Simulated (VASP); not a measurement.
# NdBi2S3 (P-3m1) in VASP: further runs

NdBi2S3 is run at these levels: PBE; tasks: relaxation of cell and atoms, single point.

All numbers are computed with VASP 6.6.1; they aren't measurements. Logs are shortened: lines on timing, memory, paths and dates and some standing lists are left out, and cuts for length are marked.

## 1. The cell of the first run

The structure is trigonal, space group P-3m1 (No. 164). The conventional cell has a = 4.502 Å, b = 4.502 Å, c = 9.260 Å, α = 90.00°, β = 90.00°, γ = 120.00°. Within 3.9 Å of Nd (site symmetry -3m) lie 6 S at 2.94 Å. Within 3.8 Å of Bi (site symmetry 3m) lie 6 S at 2.85 to 3.34 Å and 3 Bi at 3.49 Å. Within 3.9 Å of S (site symmetry 3m) lie 3 Nd at 2.94 Å and 3 Bi at 3.34 Å and 3 S at 3.77 Å. Within 3.8 Å of S (site symmetry -3m) lie 6 Bi at 2.85 Å.

The cell was generated, and may not be a known phase.

## 2. Relaxation of cell and atoms, PBE

File INCAR:

```
SYSTEM = NdBi2S3
ALGO     = Normal         ! electronic algorithm
EDIFF    = 1E-7           ! SCF threshold, eV
EDIFFG   = -0.01          ! ionic threshold
ENCUT    = 500            ! plane-wave cutoff, eV
GGA      = PE             ! functional
GGA_COMPAT= .FALSE.      
IBRION   = 2              ! ionic algorithm
ISIF     = 3              ! what is computed and relaxed
ISMEAR   = 0              ! smearing method
LASPH    = .TRUE.         ! aspherical terms in the spheres
LCHARG   = .FALSE.        ! write CHGCAR
LMAXMIX  = 6              ! l up to which the mixer works
LREAL    = .FALSE.        ! projectors in reciprocal space
LWAVE    = .FALSE.        ! write WAVECAR
NELM     = 200            ! most SCF steps
NELMIN   = 4            
NSW      = 100            ! ionic steps
PREC     = Accurate       ! precision mode
SIGMA    = 0.1            ! smearing width, eV
```

File KPOINTS:

```
k-points
0
G
  12 12 4
  0 0 0
```

File POSCAR:

```
NdBi2S3
1.0
    4.5024373749      0.0000000000      0.0000000000
   -2.2512186874      3.8992251456      0.0000000000
    0.0000000000      0.0000000000      9.2602994737
Nd Bi S
1 2 3
Direct
    0.0000000000      0.0000000000      0.0000000000
    0.3333333333      0.6666666667      0.3743793931
    0.6666666667      0.3333333333      0.6256206069
    0.3333333333      0.6666666667      0.8525339956
    0.6666666667      0.3333333333      0.1474660044
    0.0000000000      0.0000000000      0.5000000000
```

Potentials or basis: VASP PAW PBE potentials, release 64 (Nd_3, Bi_d, S), 4f in core.

Started as:

```console
> cat potpaw_PBE.64/Nd_3/POTCAR potpaw_PBE.64/Bi_d/POTCAR potpaw_PBE.64/S/POTCAR > POTCAR
> mpirun -np 1 vasp_std > vasp.out
```

OUTCAR:

```text
SYSTEM = NdBi2S3
   EDIFF = 1E-7
   EDIFFG = -0.01
   ENCUT = 500
   GGA = PE
   IBRION = 2
   ISIF = 3
   ISMEAR = 0
   LASPH = .TRUE.
   LREAL = .FALSE.
   NELM = 200
   NELMIN = 4
   NSW = 100
   PREC = Accurate

 ion  position               nearest neighbor table
   1  0.000  0.000  0.000-   4 2.94   5 2.94   4 2.94   5 2.94   5 2.94   4 2.94
   2  0.333  0.667  0.374-   6 2.85   6 2.85   6 2.85   5 3.34   5 3.34   5 3.34   3 3.49   3 3.49
                             3 3.49
   3  0.667  0.333  0.626-   6 2.85   6 2.85   6 2.85   4 3.34   4 3.34   4 3.34   2 3.49   2 3.49
                             2 3.49
   4  0.333  0.667  0.853-   1 2.94   1 2.94   1 2.94   3 3.34   3 3.34   3 3.34
   5  0.667  0.333  0.147-   1 2.94   1 2.94   1 2.94   2 3.34   2 3.34   2 3.34
   6  0.000  0.000  0.500-   2 2.85   3 2.85   2 2.85   3 2.85   3 2.85   2 2.85

  LATTYP: Found a hexagonal cell.
 ALAT       =     4.5024373749
 C/A-ratio  =     2.0567303224

  Lattice vectors:

 A1 = (   4.5024373749,   0.0000000000,   0.0000000000)
 A2 = (  -2.2512186874,   3.8992251456,   0.0000000000)
 A3 = (   0.0000000000,   0.0000000000,   9.2602994737)

Analysis of symmetry for initial positions (statically):
=====================================================================
 Subroutine PRICEL returns:
 Original cell was already a primitive cell.

 Routine SETGRP: Setting up the symmetry group for a
 hexagonal supercell.

 Subroutine GETGRP returns: Found 12 space group operations
 (whereof 12 operations were pure point group operations)
 out of a pool of 24 trial point group operations.

The static configuration has the point symmetry D_3d.

Analysis of symmetry for dynamics (positions and initial velocities):
=====================================================================
 Subroutine PRICEL returns:
 Original cell was already a primitive cell.

 Routine SETGRP: Setting up the symmetry group for a
 hexagonal supercell.

 Subroutine GETGRP returns: Found 12 space group operations
 (whereof 12 operations were pure point group operations)
 out of a pool of 24 trial point group operations.

The dynamic configuration has the point symmetry D_3d.

 Subroutine INISYM returns: Found 12 space group operations
 (whereof 12 operations are pure point group operations),
 and found     1 'primitive' translations

----------------------------------------------------------------------------------------

                                     Primitive cell

  volume of cell :     162.5740

  direct lattice vectors                    reciprocal lattice vectors
     4.502437375  0.000000000  0.000000000     0.222101923  0.128230605  0.000000000
    -2.251218687  3.899225146  0.000000000     0.000000000  0.256461210  0.000000000
     0.000000000  0.000000000  9.260299474     0.000000000  0.000000000  0.107987868

  length of vectors
     4.502437375  4.502437375  9.260299474     0.256461210  0.256461210  0.107987868

  position of ions in fractional coordinates (direct lattice)
     0.000000000  0.000000000  0.000000000
     0.333333333  0.666666667  0.374379393
     0.666666667  0.333333333  0.625620607
     0.333333333  0.666666667  0.852533996
     0.666666667  0.333333333  0.147466004
     0.000000000  0.000000000  0.500000000

  ion indices of the primitive-cell ions
   primitive index   ion index
                 1           1
                 2           2
                 3           3
                 4           4
                 5           5
                 6           6

----------------------------------------------------------------------------------------

 KPOINTS: k-points

Automatic generation of k-mesh.
 Grid dimensions read from file:
 generate k-points for:   12   12    4

 Generating k-lattice:

  Cartesian coordinates                     Fractional coordinates (reciprocal lattice)
     0.018508494  0.010685884  0.000000000     0.083333333  0.000000000  0.000000000
     0.000000000  0.021371768  0.000000000     0.000000000  0.083333333  0.000000000
     0.000000000  0.000000000  0.026996967     0.000000000  0.000000000  0.250000000

  Length of vectors
     0.021371768  0.021371768  0.026996967

  Shift w.r.t. Gamma in fractional coordinates (k-lattice)
     0.000000000  0.000000000  0.000000000

 Subroutine IBZKPT returns following result:
 ===========================================

 Found     69 irreducible k-points:

 Following reciprocal coordinates:
            Coordinates               Weight
  0.000000  0.000000  0.000000      1.000000
  0.083333 -0.000000  0.000000      6.000000
  0.166667 -0.000000  0.000000      6.000000
  0.250000 -0.000000  0.000000      6.000000
  0.333333 -0.000000  0.000000      6.000000
  0.416667 -0.000000  0.000000      6.000000
[... 16 lines left out ...]
  0.166667 -0.000000  0.250000      6.000000
  0.000000  0.166667  0.250000      6.000000
 [... further k-points ...]
   k-points           NKPTS =     69   k-points in BZ     NKDIM =     69   number of bands    NBANDS=     35
   number of dos      NEDOS =    301   number of ions     NIONS =      6
   total plane-waves  NPLWV =  90720
   dimension x,y,z NGX =    36 NGY =   36 NGZ =   70
   dimension x,y,z NGXF=    72 NGYF=   72 NGZF=  140
   ions per type =               1   2   3
   NGX,Y,Z   is equivalent  to a cutoff of  13.29, 13.29, 12.57 a.u.
   NGXF,Y,Z  is equivalent  to a cutoff of  26.58, 26.58, 25.13 a.u.
 SYSTEM =  NdBi2S3
   PREC   = accura    normal or accurate (medium, high low for compatibility)
   ISTART =      0    job   : 0-new  1-cont  2-samecut
   ICHARG =      2    charge: 1-file 2-atom 10-const
   ISPIN  =      1    spin polarized calculation?
   LNONCOLLINEAR =      F non collinear calculations
   LSORBIT =      F    spin-orbit coupling
   LASPH  =      T    aspherical Exc in radial PAW
   ENCUT  =  500.0 eV  36.75 Ry    6.06 a.u.   8.21  8.21 16.88*2*pi/ulx,y,z
   NELM   =    200;   NELMIN=  4; NELMDL= -5     # of ELM steps
   EDIFF  = 0.1E-06   stopping-criterion for ELM
   LREAL  =      F    real-space projection
   EDIFFG = -.1E-01   stopping-criterion for IOM
   NSW    =    100    number of steps for IOM
   IBRION =      2    ionic relax: 0-MD 1-quasi-New 2-CG
   NFREE  =      1    steps in history (QN), initial steepest desc. (CG)
   ISIF   =      3    stress and relaxation
   ISYM   =      2    0-nonsym 1-usesym 2-fastsym
   POTIM  = 0.5000    time-step for ionic-motion
   TEBEG  =    0.0;   TEEND  =   0.0 temperature during run
   PSTRESS=    0.0 pullay stress
   NELECT =      59.0000    total number of electrons
   NUPDOWN=      -1.0000    fix difference up-down
   EMIN   =  10.00;   EMAX   =-10.00  energy-range for DOS
   EFERMI =   0.00;   METHOD = LEGACY
   ISMEAR =     0;   SIGMA  =   0.10  broadening in eV -4-tet -1-fermi 0-gaus
   EFERMI_NEDOS =   21; number of points for ismear=-14 and -15
   IALGO  =     38    algorithm
   IMIX   =      4    mixing-type and parameters
     AMIX     =   0.40;   BMIX     =  1.00
     AMIX_MAG =   1.60;   BMIX_MAG =  1.00
  volume/ion in A,a.u.               =      27.10       182.85
  Fermi-wavevector in a.u.,A,eV,Ry     =   1.167728  2.206687 18.552762  1.363590
  Thomas-Fermi vector in A             =   2.304225
   LORBIT       =      0    0 simple, 1 ext, 2 COOP (PROOUT), +10 PAW based schemes
   GGA     = PE    functional components
   LHFCALC =     F    Hartree Fock is set to
   AEXX    =    0.0000 exact exchange contribution
   IVDW    =     0    specifies the selected vdW correction
   LEPSILON=     F    determine dielectric tensor
   LRPA    =     F    only Hartree local field effects (RPA)
 conjugate gradient relaxation of ions
 non-spin polarized calculation
 Gauss-broadening in eV      SIGMA  =   0.10
  energy-cutoff  :      500.00
  volume of cell :      162.57
 maximum number of plane-waves:      4164
 NGX is ok and might be reduce to    36

--------------------------------------- Ionic step        1  -------------------------------------------

 number of electron      59.0000002 magnetization

 Free energy of the ion-electron system (eV)
  ---------------------------------------------------
  ext. energy  EPLUGINS =         0.00000000
  ---------------------------------------------------
  free energy    TOTEN  =       -28.96200830 eV

  energy without entropy =      -28.95003174  energy(sigma->0) =      -28.95602002

------------------------ aborting loop because EDIFF is reached ----------------------------------------

  FORCE on cell =-STRESS in cart. coord.  units (eV):
  Direction    XX          YY          ZZ          XY          YZ          ZX
  --------------------------------------------------------------------------------------
  -------------------------------------------------------------------------------------
  Total        0.0485649      0.0485649     -0.2791149      0.0000000      0.0000000     -0.0000000
  in kB        0.4786100      0.4786100     -2.7506955      0.0000000      0.0000000     -0.0000000
  external PRESSURE =      -0.5978252 kB  Pullay stress =       0.0000000 kB
[... 101 lines left out ...]
  FREE ENERGIE OF THE ION-ELECTRON SYSTEM (eV)
  ---------------------------------------------------
  free  energy   TOTEN  =       -28.9630784079 eV

  energy  without entropy=      -28.9511891204  energy(sigma->0) =      -28.95713376

[... ionic steps 4 to 8 ...]

--------------------------------------- Ionic step        9  -------------------------------------------

 number of electron      59.0000005 magnetization

------------------------ aborting loop because EDIFF is reached ----------------------------------------

  FORCE on cell =-STRESS in cart. coord.  units (eV):
  Direction    XX          YY          ZZ          XY          YZ          ZX
  --------------------------------------------------------------------------------------
  -------------------------------------------------------------------------------------
  Total       -0.0180710     -0.0180710     -0.0255082     -0.0000000      0.0000000      0.0000000
  in kB       -0.1788651     -0.1788651     -0.2524775     -0.0000000      0.0000000      0.0000000
  external PRESSURE =      -0.2034026 kB  Pullay stress =       0.0000000 kB
[... 65 lines left out ...]
  energy  without entropy=      -28.9520024755  energy(sigma->0) =      -28.95787265

--------------------------------------- Ionic step       11  -------------------------------------------

 number of electron      59.0000005 magnetization

 Free energy of the ion-electron system (eV)
  ---------------------------------------------------
  ext. energy  EPLUGINS =         0.00000000
  ---------------------------------------------------
  free energy    TOTEN  =       -28.96379888 eV

  energy without entropy =      -28.95206279  energy(sigma->0) =      -28.95793083

 E-fermi :   6.1118     XC(G=0):  -9.6704

 val. band max:        6.1090882549   @ k =  -0.0833   0.3333   0.2500
 cond. band min:       6.1346601017   @ k =   0.1667   0.1667   0.0000
 fundamental gap:      0.0255718468
 Fermi energy:         6.1117958395

 k-point     1 :       0.0000    0.0000    0.0000
  band No.  band energies     occupation
      1     -33.0729      2.00000
      2     -17.5056      2.00000
      3     -17.5056      2.00000
      4     -17.4935      2.00000
      5     -17.4935      2.00000
      6     -17.4530      2.00000
[... 901 lines left out ...]
     34       7.4904      0.00000
     35       7.8323      0.00000

 [... further k-points ...]

------------------------ aborting loop because EDIFF is reached ----------------------------------------

  FORCE on cell =-STRESS in cart. coord.  units (eV):
  Direction    XX          YY          ZZ          XY          YZ          ZX
  --------------------------------------------------------------------------------------
  -------------------------------------------------------------------------------------
  Total       -0.0288377     -0.0288377     -0.0435251     -0.0000000      0.0000000      0.0000000
  in kB       -0.2854081     -0.2854081     -0.4307699     -0.0000000      0.0000000      0.0000000
  external PRESSURE =      -0.3338620 kB  Pullay stress =       0.0000000 kB
[... 21 lines left out ...]
  FREE ENERGIE OF THE ION-ELECTRON SYSTEM (eV)
  ---------------------------------------------------
  free  energy   TOTEN  =       -28.9637988835 eV

  energy  without entropy=      -28.9520627850  energy(sigma->0) =      -28.95793083

 reached required accuracy - stopping structural energy minimisation
```

Run time: 23 min. Hardware: 1 thread of Intel Xeon 6975P-C (Granite Rapids), shared host; peak memory 0.54 GiB.

What came out:

```
Free energy                           : -28.9638 eV
Relaxed volume                        : 26.98 Å³/atom
Relaxed cell                          : a = 4.517 Å, b = 4.517 Å, c = 9.161 Å, α = 90.00°, β = 90.00°, γ = 120.00°
Space group after relaxing (to 0.1 Å) : P-3m1 (No. 164)
Energy gained by relaxing             : 0.3 meV/atom
Ionic steps                           : 11
Pressure after relaxing               : 0.0 GPa
Band gap on the k mesh                : zero (an odd number of electrons rules out a gap without spin polarisation)
```

Forces on the atoms (eV/Å):
```
Nd   0.000  0.000  0.000
Bi   0.000  0.000 -0.003
Bi   0.000  0.000  0.003
S    0.000  0.000  0.000
S    0.000  0.000  0.000
S    0.000  0.000  0.000
```

The path:
| step | energy change (eV) | largest force (eV/Å) | pressure (GPa) | volume (Å³) |
| --- | --- | --- | --- | --- |
| 1 | 0.0000 | 0.0185 | -0.06 | 162.57 |
| 2 | -0.0006 | 0.0064 | 0.00 | 162.34 |
| 3 | -0.0011 | 0.0065 | 0.06 | 162.09 |
| 4 | -0.0013 | 0.0323 | 0.18 | 161.59 |
| 5 | -0.0016 | 0.0283 | 0.07 | 161.74 |
| 6 | -0.0017 | 0.0255 | 0.00 | 161.85 |
| 7 | -0.0017 | 0.0258 | 0.01 | 161.84 |
| 8 | -0.0017 | 0.0217 | 0.00 | 161.85 |
| 9 | -0.0018 | 0.0100 | -0.02 | 161.87 |
| 10 | -0.0017 | 0.0133 | -0.06 | 161.91 |
| 11 | -0.0018 | 0.0026 | -0.03 | 161.88 |

Final structure:
```xyz
6
Lattice="4.5170 0.0000 0.0000 -2.2585 3.9119 0.0000 0.0000 0.0000 9.1615" Properties=species:S:1:pos:R:3 pbc="T T T"
Nd    0.0000    0.0000    0.0000
Bi    0.0000    2.6079    3.4295
Bi    2.2585    1.3040    5.7320
S     0.0000    2.6079    7.8104
S     2.2585    1.3040    1.3511
S     0.0000    0.0000    4.5807
```

Caveat: spin-orbit coupling is left out, which moves the levels of the heavy elements; the 4f electrons are frozen in the core, so they carry no moment and show no levels; an odd number of electrons without spin polarisation forces a metal; a magnetic or distorted state may lie lower; the run has no spin polarisation. Spin polarisation is off, so any magnetic state and its effect on volume and gap are missing.

(Part 1 of 2 ends here.)

The gap in the log of VASP goes by the Fermi energy; the results here count the filled bands.